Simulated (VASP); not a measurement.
# AlCo (Pm-3m) in VASP: single point with PBEsol

Aim: the single point of AlCo with PBEsol.

Program: VASP 6.6.1. These are calculated values, not measurements. Logs are shortened: lines on timing, memory, paths and dates and some standing lists are left out, and cuts for length are marked.

### 1 The cell of the first run

It takes space group Pm-3m (No. 221, cubic). The conventional cell has a = 2.819 Å, b = 2.819 Å, c = 2.819 Å, α = 90.00°, β = 90.00°, γ = 90.00°. Within 3.2 Å of Al (site symmetry m-3m) lie 8 Co at 2.44 Å and 6 Al at 2.82 Å. Within 3.2 Å of Co (site symmetry m-3m) lie 8 Al at 2.44 Å and 6 Co at 2.82 Å.

### 2 Single point, PBEsol, collinear spin, ferromagnetic start

Contents of INCAR:

```
ALGO = Normal ; EDIFF = 1E-6
ENCUT = 600 ; GGA = PS
GGA_COMPAT = False ; ISIF = 2
ISMEAR = 1 ; ISPIN = 2
LASPH = True ; LCHARG = False
LMAXMIX = 4 ; LORBIT = 11
LREAL = False ; LWAVE = False
MAGMOM = 0 2.5 ; NBANDS = 17
NELM = 200 ; PREC = Accurate
SIGMA = 0.05
```

Contents of KPOINTS:

```
k-points
0
Gamma
  14 14 14
```

Contents of POSCAR:

```
AlCo
1.0
    2.8194030000      0.0000000000      0.0000000000
    0.0000000000      2.8194030000      0.0000000000
    0.0000000000      0.0000000000      2.8194030000
Al Co
1 1
Direct
    0.0000000000      0.0000000000      0.0000000000
    0.5000000000      0.5000000000      0.5000000000
```

Potentials or basis: VASP PAW PBE potentials, release 64 (Al, Co).

Started as:

```
> cat potpaw_PBE.64/Al/POTCAR potpaw_PBE.64/Co/POTCAR > POTCAR
> mpirun -np 1 vasp_std > vasp.out
```

OUTCAR:

```text
EDIFF = 1E-6
   ENCUT = 600
   GGA = PS
   ISIF = 2
   ISMEAR = 1
   ISPIN = 2
   LASPH = True
   LORBIT = 11
   LREAL = False
   NELM = 200
   PREC = Accurate

 ion  position               nearest neighbor table
   1  0.000  0.000  0.000-   2 2.44   2 2.44   2 2.44   2 2.44   2 2.44   2 2.44   2 2.44   2 2.44

   2  0.500  0.500  0.500-   1 2.44   1 2.44   1 2.44   1 2.44   1 2.44   1 2.44   1 2.44   1 2.44

  LATTYP: Found a simple cubic cell.
 ALAT       =     2.8194030000

  Lattice vectors:

 A1 = (   2.8194030000,   0.0000000000,   0.0000000000)
 A2 = (   0.0000000000,   2.8194030000,   0.0000000000)
 A3 = (   0.0000000000,   0.0000000000,   2.8194030000)

Analysis of symmetry for initial positions (statically):
=====================================================================
 Subroutine PRICEL returns:
 Original cell was already a primitive cell.

 Routine SETGRP: Setting up the symmetry group for a
 simple cubic supercell.

 Subroutine GETGRP returns: Found 48 space group operations
 (whereof 48 operations were pure point group operations)
 out of a pool of 48 trial point group operations.

The static configuration has the point symmetry O_h .

Analysis of symmetry for dynamics (positions and initial velocities):
=====================================================================
 Subroutine PRICEL returns:
 Original cell was already a primitive cell.

 Routine SETGRP: Setting up the symmetry group for a
 simple cubic supercell.

 Subroutine GETGRP returns: Found 48 space group operations
 (whereof 48 operations were pure point group operations)
 out of a pool of 48 trial point group operations.

The dynamic configuration has the point symmetry O_h .

Analysis of structural, dynamic, and magnetic symmetry:
=====================================================================
 Subroutine PRICEL returns:
 Original cell was already a primitive cell.

 Routine SETGRP: Setting up the symmetry group for a
 simple cubic supercell.

 Subroutine GETGRP returns: Found 48 space group operations
 (whereof 48 operations were pure point group operations)
 out of a pool of 48 trial point group operations.

The overall configuration has the point symmetry O_h .

 Subroutine INISYM returns: Found 48 space group operations
 (whereof 48 operations are pure point group operations),
 and found     1 'primitive' translations

----------------------------------------------------------------------------------------

                                     Primitive cell

  volume of cell :      22.4115

  direct lattice vectors                    reciprocal lattice vectors
     2.819403000  0.000000000  0.000000000     0.354685017  0.000000000  0.000000000
     0.000000000  2.819403000  0.000000000     0.000000000  0.354685017  0.000000000
     0.000000000  0.000000000  2.819403000     0.000000000  0.000000000  0.354685017

  length of vectors
     2.819403000  2.819403000  2.819403000     0.354685017  0.354685017  0.354685017

  position of ions in fractional coordinates (direct lattice)
     0.000000000  0.000000000  0.000000000
     0.500000000  0.500000000  0.500000000

  ion indices of the primitive-cell ions
   primitive index   ion index
                 1           1
                 2           2

----------------------------------------------------------------------------------------

 KPOINTS: k-points

Automatic generation of k-mesh.
 Grid dimensions read from file:
 generate k-points for:   14   14   14

 Generating k-lattice:

  Cartesian coordinates                     Fractional coordinates (reciprocal lattice)
     0.025334644  0.000000000  0.000000000     0.071428571  0.000000000  0.000000000
     0.000000000  0.025334644  0.000000000     0.000000000  0.071428571  0.000000000
     0.000000000  0.000000000  0.025334644     0.000000000  0.000000000  0.071428571

  Length of vectors
     0.025334644  0.025334644  0.025334644

  Shift w.r.t. Gamma in fractional coordinates (k-lattice)
     0.000000000  0.000000000  0.000000000

 Subroutine IBZKPT returns following result:
 ===========================================

 Found    120 irreducible k-points:

 Following reciprocal coordinates:
            Coordinates               Weight
  0.000000  0.000000  0.000000      1.000000
  0.071429  0.000000  0.000000      6.000000
  0.142857  0.000000  0.000000      6.000000
  0.214286  0.000000  0.000000      6.000000
  0.285714  0.000000  0.000000      6.000000
  0.357143  0.000000  0.000000      6.000000
[... 16 lines left out ...]
  0.285714  0.214286  0.000000     24.000000
  0.357143  0.214286  0.000000     24.000000
 [... further k-points ...]
   k-points           NKPTS =    120   k-points in BZ     NKDIM =    120   number of bands    NBANDS=     17
   number of dos      NEDOS =    301   number of ions     NIONS =      2
   total plane-waves  NPLWV =  13824
   dimension x,y,z NGX =    24 NGY =   24 NGZ =   24
   dimension x,y,z NGXF=    48 NGYF=   48 NGZF=   48
   ions per type =               1   1
   NGX,Y,Z   is equivalent  to a cutoff of  14.15, 14.15, 14.15 a.u.
   NGXF,Y,Z  is equivalent  to a cutoff of  28.30, 28.30, 28.30 a.u.
 SYSTEM =  unknown system
   PREC   = accura    normal or accurate (medium, high low for compatibility)
   ISTART =      0    job   : 0-new  1-cont  2-samecut
   ICHARG =      2    charge: 1-file 2-atom 10-const
   ISPIN  =      2    spin polarized calculation?
   LNONCOLLINEAR =      F non collinear calculations
   LSORBIT =      F    spin-orbit coupling
   LASPH  =      T    aspherical Exc in radial PAW
   ENCUT  =  600.0 eV  44.10 Ry    6.64 a.u.   5.63  5.63  5.63*2*pi/ulx,y,z
   NELM   =    200;   NELMIN=  2; NELMDL= -5     # of ELM steps
   EDIFF  = 0.1E-05   stopping-criterion for ELM
   LREAL  =      F    real-space projection
   EDIFFG = 0.1E-04   stopping-criterion for IOM
   NSW    =      0    number of steps for IOM
   IBRION =     -1    ionic relax: 0-MD 1-quasi-New 2-CG
   NFREE  =      0    steps in history (QN), initial steepest desc. (CG)
   ISIF   =      2    stress and relaxation
   ISYM   =      2    0-nonsym 1-usesym 2-fastsym
   POTIM  = 0.5000    time-step for ionic-motion
   TEBEG  =    0.0;   TEEND  =   0.0 temperature during run
   PSTRESS=    0.0 pullay stress
   NELECT =      12.0000    total number of electrons
   NUPDOWN=      -1.0000    fix difference up-down
   EMIN   =  10.00;   EMAX   =-10.00  energy-range for DOS
   EFERMI =   0.00;   METHOD = LEGACY
   ISMEAR =     1;   SIGMA  =   0.05  broadening in eV -4-tet -1-fermi 0-gaus
   EFERMI_NEDOS =   21; number of points for ismear=-14 and -15
   IALGO  =     38    algorithm
   IMIX   =      4    mixing-type and parameters
     AMIX     =   0.40;   BMIX     =  1.00
     AMIX_MAG =   1.60;   BMIX_MAG =  1.00
  volume/ion in A,a.u.               =      11.21        75.62
  Fermi-wavevector in a.u.,A,eV,Ry     =   1.329367  2.512139 24.044427  1.767215
  Thomas-Fermi vector in A             =   2.458534
   LORBIT       =     11    0 simple, 1 ext, 2 COOP (PROOUT), +10 PAW based schemes
   GGA     = PS    functional components
   LHFCALC =     F    Hartree Fock is set to
   AEXX    =    0.0000 exact exchange contribution
   IVDW    =     0    specifies the selected vdW correction
   LEPSILON=     F    determine dielectric tensor
   LRPA    =     F    only Hartree local field effects (RPA)
 spin polarized calculation
 Methfessel and Paxton  Order N= 1 SIGMA  =   0.05
  energy-cutoff  :      600.00
  volume of cell :       22.41
 maximum number of plane-waves:       768
 NGX is ok and might be reduce to    24

 number of electron      11.9999996 magnetization       0.0006880

 number of electron      11.9999996 magnetization      -0.0002709

 Free energy of the ion-electron system (eV)
  ---------------------------------------------------
  ext. energy  EPLUGINS =         0.00000000
  ---------------------------------------------------
  free energy    TOTEN  =       -13.08256052 eV

  energy without entropy =      -13.08285766  energy(sigma->0) =      -13.08265957

 E-fermi :  10.9109     XC(G=0): -12.5435

 val. band max:       10.8882028643   @ k =   0.5000   0.3571   0.0714
 cond. band min:      10.9665185315   @ k =   0.5000   0.2857   0.0000
 fundamental gap:      0.0783156672
 Fermi energy:        10.9108855109

 spin component 1

 k-point     1 :       0.0000    0.0000    0.0000
  band No.  band energies     occupation
      1      -0.4039      1.00000
      2       7.7561      1.00000
      3       7.7561      1.00000
      4      10.0323      1.00000
      5      10.0323      1.00000
      6      10.0323      1.00000
[... 9 lines left out ...]
     16      34.8673      0.00000
     17      34.8673      0.00000
[... 441 lines left out ...]
 k-point    24 :       0.3571    0.2143    0.0000
  band No.  band energies     occupation
      1       2.7602      1.00000
      2       6.7016      1.00000
      3       8.2427      1.00000
      4       8.9655      1.00000
      5       9.3384      1.00000
      6       9.7772      1.00000
[... 9 lines left out ...]
     16      32.5985      0.00000
     17      34.7393      0.00000

 [... further k-points ...]

 spin component 2

 k-point     1 :       0.0000    0.0000    0.0000
  band No.  band energies     occupation
      1      -0.4040      1.00000
      2       7.7562      1.00000
      3       7.7562      1.00000
      4      10.0320      1.00000
      5      10.0320      1.00000
      6      10.0320      1.00000
[... 9 lines left out ...]
     16      34.8673      0.00000
     17      34.8673      0.00000
[... 441 lines left out ...]
 k-point    24 :       0.3571    0.2143    0.0000
  band No.  band energies     occupation
      1       2.7602      1.00000
      2       6.7016      1.00000
      3       8.2427      1.00000
      4       8.9653      1.00000
      5       9.3381      1.00000
      6       9.7769      1.00000
[... 9 lines left out ...]
     16      32.5984      0.00000
     17      34.7393      0.00000

 [... further k-points ...]

------------------------ aborting loop because EDIFF is reached ----------------------------------------

  FORCE on cell =-STRESS in cart. coord.  units (eV):
  Direction    XX          YY          ZZ          XY          YZ          ZX
  --------------------------------------------------------------------------------------
  -------------------------------------------------------------------------------------
  Total        0.1090120      0.1090120      0.1090120     -0.0000000     -0.0000000     -0.0000000
  in kB        7.7931544      7.7931544      7.7931544     -0.0000000     -0.0000000     -0.0000000
  external PRESSURE =       7.7931544 kB  Pullay stress =       0.0000000 kB

 VOLUME and BASIS-vectors are now :
 -----------------------------------------------------------------------------
  energy-cutoff  :      600.00
  volume of cell :       22.41
      direct lattice vectors                 reciprocal lattice vectors
     2.819403000  0.000000000  0.000000000     0.354685017  0.000000000  0.000000000
     0.000000000  2.819403000  0.000000000     0.000000000  0.354685017  0.000000000
     0.000000000  0.000000000  2.819403000     0.000000000  0.000000000  0.354685017

 POSITION                                       TOTAL-FORCE (eV/Angst)
 -----------------------------------------------------------------------------------
      0.00000      0.00000      0.00000         0.000000      0.000000      0.000000
      1.40970      1.40970      1.40970         0.000000      0.000000      0.000000
 -----------------------------------------------------------------------------------
    total drift:                                0.000000     -0.000000     -0.000000

  FREE ENERGIE OF THE ION-ELECTRON SYSTEM (eV)
  ---------------------------------------------------
  free  energy   TOTEN  =       -13.0825605231 eV

  energy  without entropy=      -13.0828576597  energy(sigma->0) =      -13.08265957

 total charge

# of ion       s       p       d       tot
------------------------------------------
    1        0.397   0.443   0.000   0.840
    2        0.448   0.535   7.537   8.520
--------------------------------------------------
tot          0.845   0.978   7.537   9.360

 magnetization (x)

# of ion       s       p       d       tot
------------------------------------------
    1       -0.000  -0.000   0.000  -0.000
    2        0.000   0.000  -0.000  -0.000
--------------------------------------------------
tot         -0.000   0.000  -0.000  -0.000
```

Run time: 78 s. Hardware: 1 thread of Intel Xeon 8481C, shared host; peak memory 0.21 GiB.

What came out:

| Property | Result |
| --- | --- |
| Free energy | -13.0826 eV |
| Pressure | 0.8 GPa |
| Band gap on the k mesh | zero (filled and empty bands overlap) |
| Net moment | 0.00 μB per cell |
| Valence electrons inside the program's atomic spheres | Al 0.84; Co 8.52 |

Levels at points of the mesh, in eV from the Fermi level:
Spin up:
| k point | band 4 | band 5 | band 6 | band 7 | band 8 | band 9 |
| --- | --- | --- | --- | --- | --- | --- |
| (0.00, 0.00, 0.00) | -0.88 | -0.88 | -0.88 | 6.10 | 6.10 | 6.10 |
| (0.50, 0.00, 0.00) | -1.80 | -1.80 | -0.76 | 0.16 | 8.43 | 10.74 |
| (0.50, 0.50, 0.00) | -2.76 | -1.58 | -1.58 | -0.29 | 2.47 | 3.67 |
| (0.50, 0.50, 0.50) | -0.25 | -0.25 | 2.34 | 2.34 | 2.34 | 4.42 |
Spin down:
| k point | band 2 | band 3 | band 4 | band 5 | band 6 | band 7 | band 8 | band 9 | band 10 | band 11 |
| --- | --- | --- | --- | --- | --- | --- | --- | --- | --- | --- |
| (0.00, 0.00, 0.00) | -3.15 | -3.15 | -0.88 | -0.88 | -0.88 | 6.10 | 6.10 | 6.10 | 8.86 | 8.86 |
| (0.50, 0.00, 0.00) | -6.83 | -2.54 | -1.80 | -1.80 | -0.76 | 0.16 | 8.43 | 10.74 | 10.74 | 11.99 |
| (0.50, 0.50, 0.00) | -3.24 | -2.76 | -2.76 | -1.58 | -1.58 | -0.29 | 2.47 | 3.67 | 13.11 | 16.09 |
| (0.50, 0.50, 0.50) | -4.10 | -4.10 | -0.25 | -0.25 | 2.34 | 2.34 | 2.34 | 4.42 | 5.52 | 5.52 |

Caveat: the moments typed at the start vanished in this run; the PAW data sets were made with another functional, which shifts forces and pressure a little.

The gap in the log of VASP goes by the Fermi energy; the results here count the filled bands.